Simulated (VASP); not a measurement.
# W7S13 (a cell with a defect) in VASP: a series of runs

W7S13 (a cell with a defect) is run at these levels: PBEsol; tasks: single point.

Program: VASP 6.6.1. These are calculated values, not measurements. Logs are shortened: lines on timing, memory, paths and dates and some standing lists are left out, and cuts for length are marked.

**1. The cell of the first run**

The cell holds a defect, 20 atoms: a = 7.981 Å, b = 7.981 Å, c = 7.981 Å, α = 62.89°, β = 62.89°, γ = 62.89°.

**2. Single point, PBEsol**

INCAR

```
SYSTEM = W7S13
ALGO     = Normal         ! electronic algorithm
EDIFF    = 1E-7           ! SCF threshold, eV
ENCUT    = 520            ! plane-wave cutoff, eV
GGA      = PS             ! functional
ISIF     = 2              ! what is computed and relaxed
ISMEAR   = 0              ! smearing method
LASPH    = .True.         ! aspherical terms in the spheres
LCHARG   = .False.        ! write CHGCAR
LREAL    = Auto         
LWAVE    = .False.        ! write WAVECAR
NBANDS   = 104            ! bands
NELECT   = 174.0        
NELM     = 100            ! most SCF steps
PREC     = Accurate       ! precision mode
SIGMA    = 0.05           ! smearing width, eV
```

KPOINTS

```
k-points
0
Gamma
  3 3 3
  0 0 0
```

POSCAR

```
W7S13
1.0
    4.7214102091      0.9086358184      6.3704647762
   -3.1476068061      3.6345432736      6.3704647762
   -1.5738034030     -4.5431790920      6.3704647762
W S
7 13
Direct
    0.9968607037      0.9968607037      0.9968607037
    0.2871744993      0.1384658681      0.5702106770
    0.1384658682      0.5702106466      0.2871745294
    0.4364054836      0.7129692381      0.8529556339
    0.5702106506      0.2871744248      0.1384659689
    0.8529556202      0.4364055269      0.7129692083
    0.7129692517      0.8529555905      0.4364055133
    0.7503829785      0.7503829785      0.7503829785
    0.0297882209      0.8927278536      0.3181249584
    0.8927279415      0.3181248742      0.0297882172
    0.1745717315      0.4603667714      0.6072589314
    0.3181249805      0.0297881095      0.8927279429
    0.6072588546      0.1745717780      0.4603668016
    0.4603667120      0.6072589757      0.1745717466
    0.8628579108      0.7250335564      0.1648608660
    0.7250334189      0.1648609099      0.8628580044
    0.0064316484      0.3024112581      0.4452326860
    0.1648608674      0.8628579576      0.7250335081
    0.4452326894      0.0064316503      0.3024112527
    0.3024112809      0.4452327888      0.0064315227
```

Potentials or basis: VASP PAW PBE potentials, release 64 (W_sv, S).

On the command line:

```bash
$ cat potpaw_PBE.64/W_sv/POTCAR potpaw_PBE.64/S/POTCAR > POTCAR
$ mpirun -np 1 vasp_std > vasp.out
```

OUTCAR:

```text
SYSTEM = W7S13
   EDIFF = 1E-7
   ENCUT = 520
   GGA = PS
   ISIF = 2
   ISMEAR = 0
   LASPH = .True.
   LREAL = Auto
   NELECT = 174.0
   NELM = 100
   PREC = Accurate

 ion  position               nearest neighbor table
   1  0.997  0.997  0.997-  15 2.41  18 2.41  16 2.41  10 2.41  12 2.41   9 2.41   2 3.15   5 3.15
                             3 3.15   4 3.20   7 3.20   6 3.20
   2  0.287  0.138  0.570-  19 2.38  18 2.39  13 2.40  12 2.41  11 2.42  17 2.43   7 3.12   4 3.13
                             1 3.15   5 3.16   3 3.16   6 3.21
   3  0.138  0.570  0.287-  17 2.38  15 2.39  11 2.40   9 2.41  14 2.42  20 2.43   6 3.12   7 3.13
                             1 3.15   2 3.16   5 3.16   4 3.21
   4  0.436  0.713  0.853-   8 2.37  14 2.38  12 2.38  18 2.39  20 2.39   7 3.06   6 3.06   5 3.12
                             2 3.13   1 3.20   3 3.21
   5  0.570  0.287  0.138-  20 2.38  16 2.39  14 2.40  10 2.41  13 2.42  19 2.43   4 3.12   6 3.13
                             1 3.15   2 3.16   3 3.16   7 3.21
   6  0.853  0.436  0.713-   8 2.37  11 2.38  10 2.38  16 2.39  17 2.39   7 3.06   4 3.06   3 3.12
                             5 3.13   1 3.20   2 3.21
   7  0.713  0.853  0.436-   8 2.37  13 2.38   9 2.38  15 2.39  19 2.39   6 3.06   4 3.06   2 3.12
                             3 3.13   1 3.20   5 3.21
   8  0.750  0.750  0.750-   7 2.37   6 2.37   4 2.37
   9  0.030  0.893  0.318-   7 2.38   3 2.41   1 2.41
  10  0.893  0.318  0.030-   6 2.38   5 2.41   1 2.41
  11  0.175  0.460  0.607-   6 2.38   3 2.40   2 2.42
  12  0.318  0.030  0.893-   4 2.38   2 2.41   1 2.41
  13  0.607  0.175  0.460-   7 2.38   2 2.40   5 2.42
  14  0.460  0.607  0.175-   4 2.38   5 2.40   3 2.42
  15  0.863  0.725  0.165-   3 2.39   7 2.39   1 2.41
  16  0.725  0.165  0.863-   5 2.39   6 2.39   1 2.41
  17  0.006  0.302  0.445-   3 2.38   6 2.39   2 2.43
  18  0.165  0.863  0.725-   2 2.39   4 2.39   1 2.41
  19  0.445  0.006  0.302-   2 2.38   7 2.39   5 2.43
  20  0.302  0.445  0.006-   5 2.38   4 2.39   3 2.43

  LATTYP: Found a trigonal (rhomboedric) cell.
 ALAT       =     7.9812376783
 COS(alpha) =     0.4556371144

  Lattice vectors:

 A1 = (   4.7214102091,   0.9086358184,   6.3704647762)
 A2 = (  -3.1476068061,   3.6345432736,   6.3704647762)
 A3 = (  -1.5738034030,  -4.5431790920,   6.3704647762)

Analysis of symmetry for initial positions (statically):
=====================================================================
 Subroutine PRICEL returns:
 Original cell was already a primitive cell.

 Routine SETGRP: Setting up the symmetry group for a
 trigonal (rhombohedral) supercell.

 Subroutine GETGRP returns: Found  3 space group operations
 (whereof  3 operations were pure point group operations)
 out of a pool of 12 trial point group operations.
[... 141 lines left out ...]
   TEBEG  =    0.0;   TEEND  =   0.0 temperature during run
   PSTRESS=    0.0 pullay stress
   NELECT =     174.0000    total number of electrons
   NUPDOWN=      -1.0000    fix difference up-down
   EMIN   =  10.00;   EMAX   =-10.00  energy-range for DOS
   EFERMI =   0.00;   METHOD = LEGACY
   ISMEAR =     0;   SIGMA  =   0.05  broadening in eV -4-tet -1-fermi 0-gaus
   EFERMI_NEDOS =   21; number of points for ismear=-14 and -15
   IALGO  =     38    algorithm
   IMIX   =      4    mixing-type and parameters
     AMIX     =   0.40;   BMIX     =  1.00
     AMIX_MAG =   1.60;   BMIX_MAG =  1.00
  volume/ion in A,a.u.               =      19.13       129.10
  Fermi-wavevector in a.u.,A,eV,Ry     =   1.258938  2.379048 21.564211  1.584925
  Thomas-Fermi vector in A             =   2.392523
   LORBIT       =      0    0 simple, 1 ext, 2 COOP (PROOUT), +10 PAW based schemes
   GGA     = PS    functional components
   LHFCALC =     F    Hartree Fock is set to
   AEXX    =    0.0000 exact exchange contribution
   IVDW    =     0    specifies the selected vdW correction
   LEPSILON=     F    determine dielectric tensor
   LRPA    =     F    only Hartree local field effects (RPA)
 non-spin polarized calculation
 Gauss-broadening in eV      SIGMA  =   0.05
  energy-cutoff  :      520.00
  volume of cell :      382.61
 maximum number of plane-waves:     10341
   NGX = 29   NGY = 29   NGZ = 29

 number of electron     173.9999989 magnetization

 Free energy of the ion-electron system (eV)
  ---------------------------------------------------
  ext. energy  EPLUGINS =         0.00000000
  ---------------------------------------------------
  free energy    TOTEN  =      -181.15074770 eV

  energy without entropy =     -181.14739904  energy(sigma->0) =     -181.14907337

 E-fermi :   5.6023     XC(G=0): -10.5554

 val. band max:        5.5444192775   @ k =  -0.3333   0.3333  -0.0000
 cond. band min:       5.6611526351   @ k =   0.3333   0.0000   0.0000
 fundamental gap:      0.1167333576
 Fermi energy:         5.6023392186

 k-point     1 :       0.0000    0.0000    0.0000
  band No.  band energies     occupation
      1     -68.2800      2.00000
      2     -68.2387      2.00000
      3     -68.2308      2.00000
      4     -68.2308      2.00000
      5     -68.2072      2.00000
      6     -68.1985      2.00000
[... 601 lines left out ...]
     98       8.7107      0.00000
     99       8.7433      0.00000
 [bands above 99 left out]

------------------------ aborting loop because EDIFF is reached ----------------------------------------

  FORCE on cell =-STRESS in cart. coord.  units (eV):
  Direction    XX          YY          ZZ          XY          YZ          ZX
  --------------------------------------------------------------------------------------
  -------------------------------------------------------------------------------------
  Total      -26.8704115    -26.8704115    -25.6917626     -0.0000000     -0.0000000      0.0000000
  in kB     -112.5185580   -112.5185580   -107.5830222     -0.0000002     -0.0000000      0.0000000
  external PRESSURE =    -110.8733794 kB  Pullay stress =       0.0000000 kB

 VOLUME and BASIS-vectors are now :
 -----------------------------------------------------------------------------
  energy-cutoff  :      520.00
  volume of cell :      382.61
      direct lattice vectors                 reciprocal lattice vectors
     4.721410209  0.908635818  6.370464776     0.136157867  0.026203594  0.052324806
    -3.147606806  3.634543274  6.370464776    -0.090771911  0.104814375  0.052324806
    -1.573803403 -4.543179092  6.370464776    -0.045385956 -0.131017969  0.052324806

 POSITION                                       TOTAL-FORCE (eV/Angst)
 -----------------------------------------------------------------------------------
     -0.00000      0.00000     19.05140        -0.000000     -0.000000      0.002822
      0.02263     -1.82637      6.34403         0.000987      0.001292      0.003340
     -1.59300      0.89358      6.34403         0.000626     -0.001501      0.003340
     -1.52608     -0.88728     12.75578         0.005559      0.002579     -0.001332
      1.57037      0.93279      6.34403        -0.001613      0.000209      0.003340
      1.53145     -0.87799     12.75577        -0.005013      0.003524     -0.001332
[... 12 lines left out ...]
      1.60595     -0.94598      4.80381        -0.000471      0.000737     -0.019590
      0.01627      1.86378      4.80381        -0.000403     -0.000776     -0.019590
 -----------------------------------------------------------------------------------
    total drift:                                0.000480      0.001061      0.008721

  FREE ENERGIE OF THE ION-ELECTRON SYSTEM (eV)
  ---------------------------------------------------
  free  energy   TOTEN  =      -181.1507476992 eV

  energy  without entropy=     -181.1473990355  energy(sigma->0) =     -181.14907337
```

It took 3.9 min on 1 thread of Intel Xeon Platinum 8559C (Emerald Rapids), shared host; peak memory 0.54 GiB.

What came out:

```
Free energy   : -181.1507 eV
Largest force : 0.024 eV/Å
```

Forces on the atoms (eV/Å):
```
W    0.000  0.000  0.003
W    0.001  0.001  0.003
W    0.001 -0.002  0.003
W    0.006  0.003 -0.001
W   -0.002  0.000  0.003
W   -0.005  0.004 -0.001
W   -0.001 -0.006 -0.001
S    0.000  0.000  0.024
S    0.000 -0.001  0.015
S   -0.001  0.000  0.015
S   -0.001  0.002  0.013
S    0.001  0.001  0.015
S   -0.001 -0.002  0.013
S    0.002  0.000  0.013
S    0.001  0.001 -0.019
S    0.001 -0.001 -0.019
S    0.001  0.000 -0.020
S   -0.002  0.000 -0.019
S    0.000  0.001 -0.020
S    0.000 -0.001 -0.020
```

Levels at points of the mesh, in eV from the Fermi level:
| k point | band 83 | band 84 | band 85 | band 86 | band 87 | band 88 | band 89 | band 90 | band 91 | band 92 |
| --- | --- | --- | --- | --- | --- | --- | --- | --- | --- | --- |
| (0.00, 0.00, 0.00) | -0.68 | -0.63 | -0.59 | -0.59 | -0.31 | 0.17 | 1.73 | 1.73 | 2.61 | 2.80 |

Caveat: the cell carries a net charge on a neutralising background, which shifts energy and pressure; the cell is charged against a uniform background, so pressure and absolute levels hang on convention; the PAW data sets were made with another functional, which shifts forces and pressure a little; spin-orbit coupling is left out, which moves the levels of the heavy elements.

**3. Single point, PBEsol**

INCAR

```
PREC = Accurate ; ENCUT = 520
EDIFF = 1E-6 ; ISMEAR = 0
SIGMA = 0.05 ; LREAL = Auto
LASPH = True ; NELM = 60
ALGO = Normal ; ISIF = 2
LWAVE = False ; LCHARG = False
GGA = PS ; NELECT = 174.0
NBANDS = 104
```

KPOINTS

```
regular mesh
0
Gamma
  3 3 3
```

POSCAR

```
W7S13
1.0
    4.7214102091      0.9086358184      6.3704647762
   -3.1476068061      3.6345432736      6.3704647762
   -1.5738034030     -4.5431790920      6.3704647762
W S
7 13
Direct
    0.9977449406      0.9977449406      0.9977449406
    0.2919130412      0.1360749710      0.5688631162
    0.1360748893      0.5688631731      0.2919130659
    0.4091154492      0.7179139255      0.8713973409
    0.5688631978      0.2919129843      0.1360749463
    0.8713972905      0.4091154701      0.7179139550
    0.7179139759      0.8713973200      0.4091154197
    0.7262169239      0.7262169239      0.7262169239
    0.0347957588      0.8944862824      0.3166958080
    0.8944862547      0.3166957616      0.0347958328
    0.1824327887      0.4538845752      0.6096548342
    0.3166956995      0.0347958960      0.8944862537
    0.6096548594      0.1824327509      0.4538845878
    0.4538845500      0.6096548720      0.1824327760
    0.8671568524      0.7241784178      0.1555526558
    0.7241784921      0.1555525540      0.8671568798
    0.0153842785      0.2912992767      0.4430044452
    0.1555525552      0.8671568493      0.7241785214
    0.4430045267      0.0153841326      0.2912993412
    0.2912993314      0.4430045004      0.0153841686
```

Potentials or basis: VASP PAW PBE potentials, release 64 (W_sv, S).

On the command line:

```bash
$ cat potpaw_PBE.64/W_sv/POTCAR potpaw_PBE.64/S/POTCAR > POTCAR
$ mpirun -np 1 vasp_std > vasp.out
```

It took 3.7 min on 1 thread of Intel Xeon Platinum 8559C (Emerald Rapids), shared host; peak memory 0.54 GiB.

Results (log left out):

```
Free energy   : -180.7756 eV
Largest force : 0.630 eV/Å
```

Forces on the atoms (eV/Å):
```
W    0.000  0.000 -0.057
W   -0.032 -0.008 -0.038
W    0.009  0.032 -0.038
W    0.134  0.080  0.011
W    0.023 -0.024 -0.038
W   -0.137  0.076  0.011
W    0.003 -0.156  0.011
S    0.000  0.000  0.630
S   -0.013  0.012 -0.059
S    0.016  0.005 -0.059
S   -0.029  0.009 -0.044
S   -0.004 -0.017 -0.059
S    0.007 -0.030 -0.044
S    0.022  0.021 -0.044
S   -0.033 -0.031 -0.037
S   -0.010  0.044 -0.037
S   -0.048  0.005 -0.024
S    0.043 -0.013 -0.037
S    0.019 -0.045 -0.024
S    0.029  0.039 -0.024
```

Levels at points of the mesh, in eV from the Fermi level:
```
           k point  band 83  band 84  band 85  band 86  band 87  band 88  band 89  band 90  band 91  band 92
(0.00, 0.00, 0.00)    -1.04    -0.86    -0.80    -0.80    -0.55     0.18     1.02     1.02     1.88     2.36
```

Caveat: the cell carries a net charge on a neutralising background, which shifts energy and pressure; the cell is charged against a uniform background, so pressure and absolute levels hang on convention; the PAW data sets were made with another functional, which shifts forces and pressure a little; spin-orbit coupling is left out, which moves the levels of the heavy elements.
